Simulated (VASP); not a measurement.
# BeZnTeSe (P1) in VASP: notebook

The runs below take BeZnTeSe through single point, with PBEsol.

All numbers are computed with VASP 6.6.1; they aren't measurements. Logs are shortened: lines on timing, memory, paths and dates and some standing lists are left out, and cuts for length are marked.

**1. The cell of the first run**

The typed cell holds 4 atoms: a = 3.983 Å, b = 5.633 Å, c = 3.966 Å, α = 90.00°, β = 90.00°, γ = 90.00°.

**2. Single point, PBEsol**

The input, INCAR:

```
  PREC = Accurate
  ENCUT = 520
  EDIFF = 1E-6
  ISMEAR = -1
  SIGMA = 0.05
  LREAL = False
  LASPH = True
  NELM = 120
  ALGO = Normal
  ISIF = 2
  LWAVE = False
  LCHARG = True
  GGA = PS
  LELF = True
  LVHAR = True
  NBANDS = 21
  GGA_COMPAT = False
```

The input, KPOINTS:

```
Automatic mesh
0
Gamma
  4 3 4
```

The input, POSCAR:

```
BeZnTeSe
1.0
    2.8166860000     -2.8166860000      0.0000000000
    0.0000000000      0.0000000000      5.6333730000
   -2.8041520000     -2.8041520000      0.0000000000
Zn Te Be Se
1 1 1 1
Direct
    0.9860350000      0.9975430000      0.9577530000
    0.0086250000      0.2427430000      0.5322400000
    0.4679550000      0.4826640000      0.5012520000
    0.4989170000      0.7614560000      0.0004540000
```

Potentials or basis: VASP PAW PBE potentials, release 64 (Zn, Te, Be, Se).

The run is started by

```
> cat potpaw_PBE.64/Zn/POTCAR potpaw_PBE.64/Te/POTCAR potpaw_PBE.64/Be/POTCAR potpaw_PBE.64/Se/POTCAR > POTCAR
> mpirun -np 1 vasp_std > vasp.out
```

OUTCAR:

```text
PREC = Accurate
   ENCUT = 520
   EDIFF = 1E-6
   ISMEAR = -1
   LREAL = False
   LASPH = True
   NELM = 120
   ISIF = 2
   GGA = PS

 ion  position               nearest neighbor table
   1  0.986  0.998  0.958-   2 2.18   4 2.36   4 2.44   2 2.67
   2  0.009  0.243  0.532-   1 2.18   3 2.28   3 2.55   1 2.67
   3  0.468  0.483  0.501-   2 2.28   4 2.53   4 2.53   2 2.55
   4  0.499  0.761  0.000-   1 2.36   1 2.44   3 2.53   3 2.53

  LATTYP: Found a simple orthorhombic cell.
 ALAT       =     3.9656697894
 B/A-ratio  =     1.0044698005
 C/A-ratio  =     1.4205350670

  Lattice vectors:

 A1 = (  -2.8041520000,  -2.8041520000,   0.0000000000)
 A2 = (   2.8166860000,  -2.8166860000,   0.0000000000)
 A3 = (   0.0000000000,   0.0000000000,   5.6333730000)

Analysis of symmetry for initial positions (statically):
=====================================================================
 Subroutine PRICEL returns:
 Original cell was already a primitive cell.

 Routine SETGRP: Setting up the symmetry group for a
 simple orthorhombic supercell.

 Subroutine GETGRP returns: Found  1 space group operations
 (whereof  1 operations were pure point group operations)
 out of a pool of  8 trial point group operations.

The static configuration has the point symmetry C_1 .

Analysis of symmetry for dynamics (positions and initial velocities):
=====================================================================
 Subroutine PRICEL returns:
 Original cell was already a primitive cell.

 Routine SETGRP: Setting up the symmetry group for a
 simple orthorhombic supercell.

 Subroutine GETGRP returns: Found  1 space group operations
 (whereof  1 operations were pure point group operations)
 out of a pool of  8 trial point group operations.

The dynamic configuration has the point symmetry C_1 .

 Subroutine INISYM returns: Found  1 space group operations
 (whereof  1 operations are pure point group operations),
 and found     1 'primitive' translations

----------------------------------------------------------------------------------------

                                     Primitive cell

  volume of cell :      88.9894

  direct lattice vectors                    reciprocal lattice vectors
     2.816686000 -2.816686000  0.000000000     0.177513574 -0.177513574  0.000000000
     0.000000000  0.000000000  5.633373000     0.000000000  0.000000000  0.177513543
    -2.804152000 -2.804152000  0.000000000    -0.178307025 -0.178307025  0.000000000

  length of vectors
     3.983395542  5.633373000  3.965669789     0.251042105  0.177513543  0.252164213

  position of ions in fractional coordinates (direct lattice)
     0.986035000  0.997543000  0.957753000
     0.008625000  0.242743000  0.532240000
     0.467955000  0.482664000  0.501252000
     0.498917000  0.761456000  0.000454000

  ion indices of the primitive-cell ions
   primitive index   ion index
                 1           1
                 2           2
                 3           3
                 4           4

----------------------------------------------------------------------------------------

 KPOINTS: Automatic mesh

Automatic generation of k-mesh.
 Grid dimensions read from file:
 generate k-points for:    4    3    4

 Generating k-lattice:

  Cartesian coordinates                     Fractional coordinates (reciprocal lattice)
     0.044378394 -0.044378394  0.000000000     0.250000000  0.000000000  0.000000000
     0.000000000  0.000000000  0.059171181     0.000000000  0.333333333  0.000000000
    -0.044576756 -0.044576756  0.000000000     0.000000000  0.000000000  0.250000000

  Length of vectors
     0.062760526  0.059171181  0.063041053

  Shift w.r.t. Gamma in fractional coordinates (k-lattice)
     0.000000000  0.000000000  0.000000000

 Subroutine IBZKPT returns following result:
 ===========================================

 Found     26 irreducible k-points:

 Following reciprocal coordinates:
            Coordinates               Weight
  0.000000  0.000000  0.000000      1.000000
  0.250000  0.000000  0.000000      2.000000
  0.500000  0.000000  0.000000      1.000000
  0.000000  0.333333  0.000000      2.000000
  0.250000  0.333333  0.000000      2.000000
  0.250000 -0.333333  0.000000      2.000000
[... 16 lines left out ...]
  0.000000  0.333333  0.500000      2.000000
  0.250000  0.333333  0.500000      2.000000
 [... further k-points ...]
   k-points           NKPTS =     26   k-points in BZ     NKDIM =     26   number of bands    NBANDS=     21
   number of dos      NEDOS =    301   number of ions     NIONS =      4
   total plane-waves  NPLWV =  37800
   dimension x,y,z NGX =    30 NGY =   42 NGZ =   30
   dimension x,y,z NGXF=    60 NGYF=   84 NGZF=   60
   ions per type =               1   1   1   1
   NGX,Y,Z   is equivalent  to a cutoff of  12.52, 12.39, 12.58 a.u.
   NGXF,Y,Z  is equivalent  to a cutoff of  25.04, 24.79, 25.15 a.u.
 SYSTEM =  unknown system
   PREC   = accura    normal or accurate (medium, high low for compatibility)
   ISTART =      0    job   : 0-new  1-cont  2-samecut
   ICHARG =      2    charge: 1-file 2-atom 10-const
   ISPIN  =      1    spin polarized calculation?
   LNONCOLLINEAR =      F non collinear calculations
   LSORBIT =      F    spin-orbit coupling
   LASPH  =      T    aspherical Exc in radial PAW
   ENCUT  =  520.0 eV  38.22 Ry    6.18 a.u.   7.41 10.47  7.37*2*pi/ulx,y,z
   NELM   =    120;   NELMIN=  2; NELMDL= -5     # of ELM steps
   EDIFF  = 0.1E-05   stopping-criterion for ELM
   LREAL  =      F    real-space projection
   EDIFFG = 0.1E-04   stopping-criterion for IOM
   NSW    =      0    number of steps for IOM
   IBRION =     -1    ionic relax: 0-MD 1-quasi-New 2-CG
   NFREE  =      0    steps in history (QN), initial steepest desc. (CG)
   ISIF   =      2    stress and relaxation
   ISYM   =      2    0-nonsym 1-usesym 2-fastsym
   POTIM  = 0.5000    time-step for ionic-motion
   TEBEG  =    0.0;   TEEND  =   0.0 temperature during run
   PSTRESS=    0.0 pullay stress
   NELECT =      26.0000    total number of electrons
   NUPDOWN=      -1.0000    fix difference up-down
   EMIN   =  10.00;   EMAX   =-10.00  energy-range for DOS
   EFERMI =   0.00;   METHOD = LEGACY
   ISMEAR =    -1;   SIGMA  =   0.05  broadening in eV -4-tet -1-fermi 0-gaus
   EFERMI_NEDOS =   21; number of points for ismear=-14 and -15
   IALGO  =     38    algorithm
   IMIX   =      4    mixing-type and parameters
     AMIX     =   0.40;   BMIX     =  1.00
     AMIX_MAG =   1.60;   BMIX_MAG =  1.00
  volume/ion in A,a.u.               =      22.25       150.13
  Fermi-wavevector in a.u.,A,eV,Ry     =   1.086308  2.052825 16.055770  1.180066
  Thomas-Fermi vector in A             =   2.222442
   LORBIT       =      0    0 simple, 1 ext, 2 COOP (PROOUT), +10 PAW based schemes
   GGA     = PS    functional components
   LHFCALC =     F    Hartree Fock is set to
   AEXX    =    0.0000 exact exchange contribution
   IVDW    =     0    specifies the selected vdW correction
   LEPSILON=     F    determine dielectric tensor
   LRPA    =     F    only Hartree local field effects (RPA)
 non-spin polarized calculation
  energy-cutoff  :      520.00
  volume of cell :       88.99
 maximum number of plane-waves:      2423
 NGX is ok and might be reduce to    30
   NGX = 15   NGY = 21   NGZ = 15

 number of electron      25.9999998 magnetization

 Free energy of the ion-electron system (eV)
  ---------------------------------------------------
  ext. energy  EPLUGINS =         0.00000000
  ---------------------------------------------------
  free energy    TOTEN  =       -13.64206246 eV

  energy without entropy =      -13.64206234  energy(sigma->0) =      -13.64206240

 E-fermi :   4.3692     XC(G=0):  -9.4021

 val. band max:        3.7106239773   @ k =   0.0000   0.0000   0.0000
 cond. band min:       5.0268700349   @ k =   0.5000   0.0000   0.5000
 fundamental gap:      1.3162460575
 Fermi energy:         4.3692408125

 k-point     1 :       0.0000    0.0000    0.0000
  band No.  band energies     occupation
      1      -9.7338      2.00000
      2      -8.1347      2.00000
      3      -3.9597      2.00000
      4      -3.8714      2.00000
      5      -3.8531      2.00000
      6      -3.5894      2.00000
[... 13 lines left out ...]
     20      12.2157      0.00000
     21      13.5824      0.00000

 k-point     2 :       0.2500    0.0000    0.0000
  band No.  band energies     occupation
      1      -9.4398      2.00000
      2      -8.1318      2.00000
      3      -3.9639      2.00000
      4      -3.9070      2.00000
      5      -3.7522      2.00000
      6      -3.5789      2.00000
[... 13 lines left out ...]
     20      11.7309      0.00000
     21      12.1479      0.00000

 k-point     3 :       0.5000    0.0000    0.0000
  band No.  band energies     occupation
      1      -9.0202      2.00000
      2      -8.2395      2.00000
      3      -3.9148      2.00000
      4      -3.9046      2.00000
      5      -3.7732      2.00000
      6      -3.5359      2.00000
[... 13 lines left out ...]
     20      10.7220      0.00000
     21      11.0307      0.00000

 k-point     4 :       0.0000    0.3333    0.0000
  band No.  band energies     occupation
      1      -9.5263      2.00000
      2      -8.4690      2.00000
      3      -4.0127      2.00000
      4      -3.9031      2.00000
      5      -3.8459      2.00000
      6      -3.6348      2.00000
[... 13 lines left out ...]
     20      11.3402      0.00000
     21      12.3258      0.00000

 k-point     5 :       0.2500    0.3333    0.0000
  band No.  band energies     occupation
      1      -9.2838      2.00000
      2      -8.3398      2.00000
      3      -3.9785      2.00000
      4      -3.9136      2.00000
      5      -3.7677      2.00000
      6      -3.5900      2.00000
[... 13 lines left out ...]
     20      10.5588      0.00000
     21      10.9030      0.00000

 k-point     6 :       0.2500   -0.3333    0.0000
  band No.  band energies     occupation
      1      -9.2938      2.00000
      2      -8.3220      2.00000
      3      -3.9714      2.00000
      4      -3.8914      2.00000
      5      -3.7904      2.00000
      6      -3.5829      2.00000
[... 13 lines left out ...]
     20      10.6243      0.00000
     21      11.1229      0.00000

 k-point     7 :       0.5000    0.3333    0.0000
  band No.  band energies     occupation
      1      -9.0034      2.00000
      2      -8.1963      2.00000
      3      -3.9247      2.00000
      4      -3.8587      2.00000
      5      -3.7341      2.00000
      6      -3.5158      2.00000
[... 13 lines left out ...]
     20      11.5274      0.00000
     21      12.1780      0.00000
[... 291 lines left out ...]
      1      -9.1267      2.00000
      2      -8.1023      2.00000
      3      -3.8835      2.00000
      4      -3.8723      2.00000
      5      -3.6879      2.00000
      6      -3.5891      2.00000
[... 13 lines left out ...]
     20      10.4139      0.00000
     21      10.6684      0.00000

 k-point    21 :       0.2500    0.0000    0.5000
  band No.  band energies     occupation
      1      -8.9471      2.00000
      2      -7.9069      2.00000
      3      -3.8913      2.00000
      4      -3.7941      2.00000
      5      -3.6936      2.00000
      6      -3.6194      2.00000
[... 13 lines left out ...]
     20      11.7498      0.00000
     21      12.3151      0.00000

 k-point    22 :       0.5000    0.0000    0.5000
  band No.  band energies     occupation
      1      -8.7484      2.00000
      2      -7.6832      2.00000
      3      -3.8656      2.00000
      4      -3.7677      2.00000
      5      -3.6976      2.00000
      6      -3.4866      2.00000
[... 13 lines left out ...]
     20      13.7964      0.00000
     21      14.1709      0.00000

 k-point    23 :       0.0000    0.3333    0.5000
  band No.  band energies     occupation
      1      -9.0876      2.00000
      2      -8.0981      2.00000
      3      -3.8779      2.00000
      4      -3.8144      2.00000
      5      -3.6732      2.00000
      6      -3.5878      2.00000
[... 13 lines left out ...]
     20      11.4294      0.00000
     21      11.9926      0.00000

 k-point    24 :       0.2500    0.3333    0.5000
  band No.  band energies     occupation
      1      -8.9209      2.00000
      2      -7.9003      2.00000
      3      -3.8774      2.00000
      4      -3.7432      2.00000
      5      -3.6941      2.00000
      6      -3.6008      2.00000
[... 13 lines left out ...]
     20      10.6547      0.00000
     21      11.3804      0.00000

 [... further k-points ...]
[... 5 lines left out ...]
  --------------------------------------------------------------------------------------
  -------------------------------------------------------------------------------------
  Total        3.6836348      2.8076824      3.4469679      1.9345252      2.5710887      4.6585221
  in kB       66.3206317     50.5498741     62.0596509     34.8294391     46.2902099     83.8726281
  external PRESSURE =      59.6433856 kB  Pullay stress =       0.0000000 kB

 VOLUME and BASIS-vectors are now :
 -----------------------------------------------------------------------------
  energy-cutoff  :      520.00
  volume of cell :       88.99
      direct lattice vectors                 reciprocal lattice vectors
     2.816686000 -2.816686000  0.000000000     0.177513574 -0.177513574  0.000000000
     0.000000000  0.000000000  5.633373000     0.000000000  0.000000000  0.177513543
    -2.804152000 -2.804152000  0.000000000    -0.178307025 -0.178307025  0.000000000

 POSITION                                       TOTAL-FORCE (eV/Angst)
 -----------------------------------------------------------------------------------
      0.09167     -5.46304      5.61953        -2.633223     -2.913670     -3.001497
     -1.46819     -1.51678      1.36746         2.267709      3.617541      3.417413
     -0.08750     -2.72367      2.71903         0.810071     -0.963860      1.556978
      1.40402     -1.40657      4.28957        -0.444557      0.259989     -1.972895
 -----------------------------------------------------------------------------------
    total drift:                               -0.000266      0.001067      0.001415

  FREE ENERGIE OF THE ION-ELECTRON SYSTEM (eV)
  ---------------------------------------------------
  free  energy   TOTEN  =       -13.6420624562 eV

  energy  without entropy=      -13.6420623408  energy(sigma->0) =      -13.64206240
```

Wall time 39 s (1 thread of Intel Xeon 8481C, shared host); peak memory 0.22 GiB.

What came out:

```
Free energy            : -13.6421 eV
Pressure               : 6.0 GPa
Largest force          : 5.469 eV/Å
Band gap on the k mesh : 1.32 eV (least direct gap 1.60 eV)
```

Forces in eV/Å, atoms in the order of the input:
```
Zn  -2.633 -2.914 -3.001
Te   2.268  3.618  3.417
Be   0.810 -0.964  1.557
Se  -0.445  0.260 -1.973
```

Caveat: the cell stands under pressure; the PAW data sets were made with another functional, which shifts forces and pressure a little; spin-orbit coupling is left out, which moves the levels of the heavy elements. A k mesh can miss the band edges.

**3. Single point, PBEsol**

The input, INCAR:

```
SYSTEM = BeZnTeSe
PREC     = Accurate       ! precision mode
ENCUT    = 520            ! plane-wave cutoff, eV
EDIFF    = 1E-6           ! SCF threshold, eV
ISMEAR   = -1             ! smearing method
SIGMA    = 0.05           ! smearing width, eV
LREAL    = .FALSE.        ! projectors in reciprocal space
LASPH    = .TRUE.         ! aspherical terms in the spheres
NELM     = 120            ! most SCF steps
ALGO     = Normal         ! electronic algorithm
ISIF     = 2              ! what is computed and relaxed
LWAVE    = .FALSE.        ! write WAVECAR
LCHARG   = .TRUE.         ! write CHGCAR
GGA      = PS             ! functional
LELF     = .TRUE.         ! ELF
LVHAR    = .TRUE.       
NBANDS   = 21             ! bands
GGA_COMPAT= .FALSE.
```

The input, KPOINTS:

```
Automatic mesh
0
G
  4 3 4
  0 0 0
```

POSCAR is that of step 2.

Potentials or basis: VASP PAW PBE potentials, release 64 (Zn, Te, Be, Se).

The run is started by

```
> cat potpaw_PBE.64/Zn/POTCAR potpaw_PBE.64/Te/POTCAR potpaw_PBE.64/Be/POTCAR potpaw_PBE.64/Se/POTCAR > POTCAR
> mpirun -np 1 vasp_std > vasp.out
```

Wall time 30 s (1 thread of Intel Xeon 8481C, shared host); peak memory 0.22 GiB.

It converged, with:

| Item | Value |
| --- | --- |
| Free energy | -13.6421 eV |
| Pressure | 6.0 GPa |
| Largest force | 5.469 eV/Å |
| Band gap on the k mesh | 1.32 eV (least direct gap 1.60 eV) |

Forces in eV/Å, atoms in the order of the input:
```
Zn  -2.633 -2.914 -3.001
Te   2.268  3.618  3.417
Be   0.810 -0.964  1.557
Se  -0.445  0.260 -1.973
```

Stress tensor (GPa, compression positive):
```
6.63 3.48 8.39
3.48 5.05 4.63
8.39 4.63 6.21
```

Levels at points of the mesh, in eV from the valence-band top:
```
           k point  band 10  band 11  band 12  band 13  band 14  band 15  band 16  band 17
(0.00, 0.00, 0.00)    -2.58    -0.71    -0.24     0.00     1.60     2.43     2.58     4.13
(0.50, 0.00, 0.00)    -3.40    -3.08    -1.36    -0.84     3.58     3.66     4.80     5.52
(0.00, 0.00, 0.50)    -3.45    -2.98    -1.77    -1.22     3.25     3.47     5.18     5.59
(0.50, 0.00, 0.50)    -2.93    -2.79    -2.72    -2.65     1.32     2.43     2.67     2.81
```

Caveat: the cell stands under pressure; the PAW data sets were made with another functional, which shifts forces and pressure a little; spin-orbit coupling is left out, which moves the levels of the heavy elements.
